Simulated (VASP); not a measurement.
Ir:

```
CELL_PARAMETERS angstrom
0.00000 1.96610 1.96610
1.96610 0.00000 1.96610
1.96610 1.96610 0.00000
ATOMIC_POSITIONS crystal
Ir 0.00000 0.00000 0.00000
```

| Property | Result |
| --- | --- |
| Program | VASP 6.6.1 |
| Task | relaxation of cell and atoms |
| Functional | PBE |
| Potentials or basis | VASP PAW PBE potentials, release 64 (Ir) |
| Cutoff | 500 eV |
| k mesh | 8 × 8 × 8 |
| Occupations | methfessel-paxton, width 0.15 eV |
| Spin | non-collinear spin, zero start, spin-orbit coupling |
| Starting moments | [[0.0, 0.0, 0.0]] μB |
| Hubbard terms | Ir d U = 1.0 eV |

At the start: pressure -14.0 GPa; volume 15.20 Å³/atom.

**Question.** How do energy, volume and symmetry change on relaxing?

**Answer.** Over 5 steps the energy falls by 32.1 meV/atom and the volume is 14.50 Å³/atom (-4.6 %); space group Fm-3m (No. 225, to 0.1 Å) before and after; moment 0.00 μB per cell.

Step by step:
```csv
step,energy change (eV),largest force (eV/Å),pressure (GPa),volume (Å³)
1,0.0000,0.0000,-13.96,15.20
2,0.3737,0.0000,74.60,12.47
3,-0.0320,0.0000,-0.97,14.54
4,-0.0321,0.0000,-0.22,14.51
5,-0.0321,0.0000,0.10,14.50
```

Final structure:
```xyz
1
Lattice="0.0000 1.9353 1.9353 1.9353 0.0000 1.9353 1.9353 1.9353 0.0000" Properties=species:S:1:pos:R:3 pbc="T T T"
Ir    0.0000    0.0000    0.0000
```

Caveat: the U is typed as a test and isn't derived for this compound.

Run time: the PBE+U cell relaxation with spin-orbit coupling behind this took 1.8 min (wall time) on one MPI rank of Intel Xeon 8481C. The command was `mpirun -np 1 vasp_ncl > vasp.out`. The host was shared with other jobs.
